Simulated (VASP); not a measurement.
Runs of VASP 6.6.1 on In. The structure is that of space group Im-3m (No. 229), or close to it. The cells are those of the table. 

```tsv
task	level	cell	k mesh	cutoff (eV)	smearing	dipole correction	grid for exact exchange (PRECFOCK)	share of exact exchange	tolerance level	purpose	gap on the mesh (eV)	pressure (GPa)	relaxed volume (Å³/atom)
single point	PBEsol	a = 3.239, b = 3.239, c = 3.282 Å, angles 109.5, 109.5, 108.9°, 1 atom	8 × 8 × 8	500	fermi-dirac 0.05 eV	no	-	-	-	-	none	-1.2	-
relaxation of cell and atoms	B3LYP	relaxed from a = 3.261 Å, angles 109.5°, 1 atom	5 × 5 × 5	600	fermi-dirac 0.05 eV	no	Normal	0.2	-	-	none	0.0	(a)
relaxation of cell and atoms	PBEsol-based global hybrid with 25 % exact exchange	relaxed from a = 3.261 Å, angles 109.5°, 1 atom	5 × 5 × 5	600	fermi-dirac 0.05 eV	no	Normal	0.25	-	-	none	0.1	25.53
single point	PBEsol	a = 3.250, b = 3.250, c = 3.272 Å, angles 109.5, 109.5, 109.2°, 1 atom	8 × 8 × 8	500	fermi-dirac 0.05 eV	no	-	-	-	-	none	-1.2	-
single point	PBEsol	a = 3.272, b = 3.272, c = 3.250 Å, angles 109.5, 109.5, 109.7°, 1 atom	8 × 8 × 8	500	fermi-dirac 0.05 eV	no	-	-	-	-	none	-1.2	-
single point	PBEsol	a = 3.217, b = 3.217, c = 3.304 Å, angles 109.5, 109.5, 108.4°, 1 atom	8 × 8 × 8	500	fermi-dirac 0.05 eV	no	-	-	-	-	none	-1.1	-
relaxation of cell and atoms	MS2	relaxed from a = 3.205 Å, angles 109.5°, 1 atom	14 × 14 × 14	620	gaussian 0.2 eV	-	-	-	standard	cell	none	0.0	25.47
single point	PBEsol	a = 3.261 Å, angles 109.5°, 1 atom	8 × 8 × 8	500	fermi-dirac 0.05 eV	no	-	-	-	-	none	-1.2	-
```

Alike in all rows: potentials or basis VASP PAW PBE potentials, release 64 (In_d); no spin polarisation.

Task: Fill in the values left out.

Result: (a) 29.12.

Caveats: some runs use coarse meshes; the PAW data sets were made with another functional, which shifts forces and pressure a little; spin-orbit coupling is left out, which moves the levels of the heavy elements.

A k mesh can miss the band edges, and the runs leave out spin-orbit coupling on In.

A gap of «none» marks levels without a gap at the run's occupations.

Timing: 8 timed runs behind this needed 4.9 s to 16 min of wall time each (median 19 s), on 1 to 2 MPI ranks of various Intel Xeon processors. For example: PBEsol single point (5 runs), 4.9 to 20 s each on one MPI rank; MS2 cell relaxation, 3 min on 2 MPI ranks; B3LYP cell relaxation, 16 min on one MPI rank. Launch command of the longest: `mpirun -np 1 vasp_std > vasp.out`. Each time covers all that its run computed. The hosts were shared with other jobs.
